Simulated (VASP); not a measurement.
**BiW (NiAs type): single point with PBE**

BiW (NiAs type):

```
W Bi
1.0
     4.24677    0.00000    0.00000
    -2.12339    3.67781    0.00000
     0.00000    0.00000    4.97394
W Bi
2 2
Direct
  0.00000 0.00000 0.00000
  0.00000 0.00000 0.50000
  0.33333 0.66667 0.25000
  0.66667 0.33333 0.75000
```

* Program: VASP 6.6.1
* Task: single point
* Functional: PBE
* Potentials or basis: VASP PAW PBE potentials, release 64 (W_sv, Bi_d)
* Cutoff: 520 eV
* k mesh: 9 × 9 × 5
* Occupations: fermi-dirac, width 0.1 eV
* Spin: no spin polarisation
* Dipole correction: no
* Further INCAR settings: ALGO = Normal; EDIFF = 1e-06; NBANDS = 37

```
Pressure               : 38.4 GPa
Band gap on the k mesh : zero (bands 29 and 30 overlap by 1.21 eV)
```

Stress tensor (GPa, compression positive):
```
38.20  0.00  0.00
 0.00 38.20  0.00
 0.00  0.00 38.75
```

Levels at points of the mesh, in eV from the Fermi level:
| k point | band 25 | band 26 | band 27 | band 28 | band 29 | band 30 | band 31 | band 32 | band 33 | band 34 |
| --- | --- | --- | --- | --- | --- | --- | --- | --- | --- | --- |
| (0.00, 0.00, 0.00) | -2.70 | -2.70 | 0.05 | 0.05 | 0.84 | 0.84 | 2.49 | 3.51 | 3.69 | 3.69 |

Wall time 60 s on 1 thread of Intel(R) Xeon(R) Platinum 8259CL CPU @ 2.50GHz (Skylake/Cascade Lake) (shared host), peak memory 0.24 GiB.

Caveat: the cell stands under pressure; spin-orbit coupling is left out, which moves the levels of the heavy elements.
